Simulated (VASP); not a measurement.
Wanted: the native input for a VASP 6.6.1 run.

```
Task                   : single point
Functional             : PBE
Potentials or basis    : VASP PAW PBE potentials, release 64 (Zn, P, Si)
Cutoff                 : 520 eV
k mesh                 : 8 × 8 × 6
Occupations            : fermi-dirac, width 0.02 eV
Spin                   : no spin polarisation
Dipole correction      : no
Further INCAR settings : ALGO = Normal; EDIFF = 1e-06; NBANDS = 21
```

The structure of ZnSiP2 lies in POSCAR:

```
ZnSiP2
1.0
    3.6474010805      0.0000000000      0.0000000000
    0.0000000000      3.6474010805      0.0000000000
    0.0000000000      0.0000000000      5.4479816534
Zn P Si
1 2 1
Direct
    0.0000000000      0.0000000000      0.0000000000
    0.0000000000      0.5000000000      0.2577844243
    0.5000000000      0.0000000000      0.7422155757
    0.5000000000      0.5000000000      0.5000000000
```

This cell differs from its parent crystal: biaxial xy strain -2.0%.

One way to write it, as run:

INCAR

```
ALGO = Normal ; EDIFF = 1E-6
ENCUT = 520 ; GGA = PE
ISIF = 2 ; ISMEAR = -1
LASPH = T ; LCHARG = F
LREAL = F ; LWAVE = F
NBANDS = 21 ; NELM = 100
PREC = Accurate ; SIGMA = 0.02
```

KPOINTS

```
k-points
0
Gamma
  8 8 6
```

Potentials or basis: VASP PAW PBE potentials, release 64 (Zn, P, Si).

Launch:

```console
$ cat potpaw_PBE.64/Zn/POTCAR potpaw_PBE.64/P/POTCAR potpaw_PBE.64/Si/POTCAR > POTCAR
$ mpirun -np 1 vasp_std > vasp.out
```

Results of the run:

| Quantity | Value |
| --- | --- |
| Pressure | 6.2 GPa |
| Largest force | 0.023 eV/Å |
| Band gap on the k mesh | 0.78 eV (least direct gap 0.81 eV) |

Caveat: the cell differs from its parent crystal (biaxial xy strain -2.0%); the cell stands under pressure.

It took 48 s on 1 thread of Intel(R) Xeon(R) Platinum 8488C (Sapphire Rapids) (shared host), peak memory 0.23 GiB.
